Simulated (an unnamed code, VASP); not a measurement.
LaV3As3 in VASP and in the unnamed code

File INCAR:

```
SYSTEM = LaV3As3
PREC = Accurate
ENCUT = 500
EDIFF = 1E-6
ISMEAR = 0
SIGMA = 0.1
LREAL = .FALSE.
LASPH = .TRUE.
NELM = 200
ALGO = Normal
ISIF = 2
LWAVE = .FALSE.
LCHARG = .FALSE.
ISPIN = 2
MAGMOM = 0 2 2 2 0 0 0
LORBIT = 11
LMAXMIX = 6
GGA = PE
NBANDS = 46
GGA_COMPAT = .FALSE.
```

The input KPOINTS:

```
Automatic mesh
0
G
  4 4 4
  0 0 0
```

The input POSCAR:

```
LaV3As3
1.0
    5.3224367400      0.0000000000      0.0000000000
    0.0000000000      5.3224367400      0.0000000000
    0.0000000000      0.0000000000      5.3224367400
La V As
1 3 3
Direct
    0.5000000000      0.5000000000      0.5000000000
    0.5000000000      0.5000000000      0.0000000000
    0.0000000000      0.5000000000      0.5000000000
    0.5000000000      0.0000000000      0.5000000000
    0.5000000000      0.0000000000      0.0000000000
    0.0000000000      0.5000000000      0.0000000000
    0.0000000000      0.0000000000      0.5000000000
```

Input for the unnamed code:

```yaml
crystal:
  lattice:
    - [5.32243674, 0.0, 0.0]
    - [0.0, 5.32243674, 0.0]
    - [0.0, 0.0, 5.32243674]
  atoms:
    - { symbol: La, position: [0.5, 0.5, 0.5] }
    - { symbol: V, position: [0.5, 0.5, 0.0], spin: 2.0 }
    - { symbol: V, position: [0.0, 0.5, 0.5], spin: 2.0 }
    - { symbol: V, position: [0.5, 0.0, 0.5], spin: 2.0 }
    - { symbol: As, position: [0.5, 0.0, 0.0] }
    - { symbol: As, position: [0.0, 0.5, 0.0] }
    - { symbol: As, position: [0.0, 0.0, 0.5] }
basis:
  ecutwfc: 420
kpoints:
  mp_grid: { grid: [4, 4, 4] }
hamiltonian:
  xc: pbe
scf:
  occupations: { method: gaussian, width: 0.1 }
  lower_state_search: "off"
output:
  forces: true
  stress: true
  eigenvalues: true
  populations: true
magnetization:
  spin_polarized: true
```

Change from the starting cell: species swapped into the La3GaBr3 type (Pm-3m, No. 221).

Alike in both runs: task single point; functional PBE; k mesh 4 × 4 × 4; occupations gaussian, width 0.1 eV; collinear spin.

```csv
,VASP,unnamed code
version,VASP 6.6.1,unnamed code
potentials or method,"VASP PAW PBE potentials, release 64 (La, V_sv, As)","scalar-relativistic, plane waves, PAW"
plane-wave cutoff (eV),500,420
valence electrons in the cell,65,95
```

```csv
,VASP,unnamed code,unnamed code less VASP
gap on the k mesh at the Fermi level (eV),none,none,-
pressure (GPa),-4.9,-4.9,-0.09
net moment per atom (μB),0.59,0.59,0.000
size of the moment on the site where the two differ most (μB),1.41,1.36,-0.049
```

Site moments also hang on the region over which each program counts them. A gap of «none» marks a metal or a gap that the smearing closes. VASP's potentials hold 65 valence electrons a cell and the unnamed code's 95, so a difference there can come from the potentials and not from the codes.

Spin-orbit coupling is off throughout.

Time and hardware:

|  | VASP | unnamed code |
| --- | --- | --- |
| wall time | not given | 14 s |
| run on | 1 core | 1 thread |
| processor | Intel Xeon 8259CL | Intel Xeon 6975P-C (Granite Rapids) |
| launch command | `mpirun -np 1 vasp_std > vasp.out` | `dft run input.yaml --threads 1 --pin off --max-ram 2560MiB --backend cpu --events-out ev --progress --plain --runs-dir out` |

Each run was timed once on a host shared with other jobs, which can slow it. A run may also have computed things that aren't shown. The unnamed code was a development build. These times show the scale of the cost.
